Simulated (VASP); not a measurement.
Write the native input for VASP 6.6.1 that does the following.

* Task: single point
* Functional: r2SCAN
* Potentials or basis: VASP PAW PBE potentials, release 64 (Cr_pv)
* Cutoff: 520 eV
* k mesh: 17 × 17 × 17
* Occupations: fermi-dirac, width 0.1 eV
* Spin: no spin polarisation
* Dipole correction: no
* Further INCAR settings: ALGO = Normal; EDIFF = 1e-07; NBANDS = 12

Crystal: Cr.

```
CELL_PARAMETERS angstrom
0.00000 1.84594 1.84594
1.84594 0.00000 1.84594
1.84594 1.84594 0.00000
ATOMIC_POSITIONS crystal
Cr 0.00000 0.00000 0.00000
```

This cell differs from its parent crystal: volume scaled by 1.08.

The input as run:

POSCAR

```
Cr
1.0
    0.0000000000      1.8459432206      1.8459432206
    1.8459432206      0.0000000000      1.8459432206
    1.8459432206      1.8459432206      0.0000000000
Cr
1
Direct
    0.0000000000      0.0000000000      0.0000000000
```

INCAR.step1

```
PREC = Accurate
ENCUT = 520
ISMEAR = -1
SIGMA = 0.1
LREAL = False
LASPH = True
NELM = 60
NBANDS = 12
GGA = PE
ALGO = Normal
EDIFF = 1E-4
LWAVE = True
LCHARG = False
```

INCAR.step2

```
PREC = Accurate
ENCUT = 520
EDIFF = 1E-7
ISMEAR = -1
SIGMA = 0.1
LREAL = False
LASPH = True
NELM = 60
ALGO = Normal
ISIF = 2
LWAVE = False
LCHARG = False
METAGGA = R2SCAN
LMIXTAU = True
NBANDS = 12
ISTART = 1
```

KPOINTS

```
Automatic mesh
0
Gamma
  17 17 17
```

Potentials or basis: VASP PAW PBE potentials, release 64 (Cr_pv).

The run is started by

```bash
$ cat potpaw_PBE.64/Cr_pv/POTCAR > POTCAR
$ cp INCAR.step1 INCAR
$ mpirun -np 1 vasp_std > vasp.out
$ cp INCAR.step2 INCAR
$ mpirun -np 1 vasp_std > vasp.out
```

Results of the run:

- Pressure: -16.3 GPa
- Band gap on the k mesh: zero (band 6 reaches 12.05 eV, above the bottom of band 7 at 9.10 eV)

Caveat: the PAW data sets were made with another functional, which shifts forces and pressure a little; the run has no spin polarisation.

Wall time 3 min on 1 thread of Intel Xeon 8259CL, with other jobs on the host, peak memory 0.15 GiB.
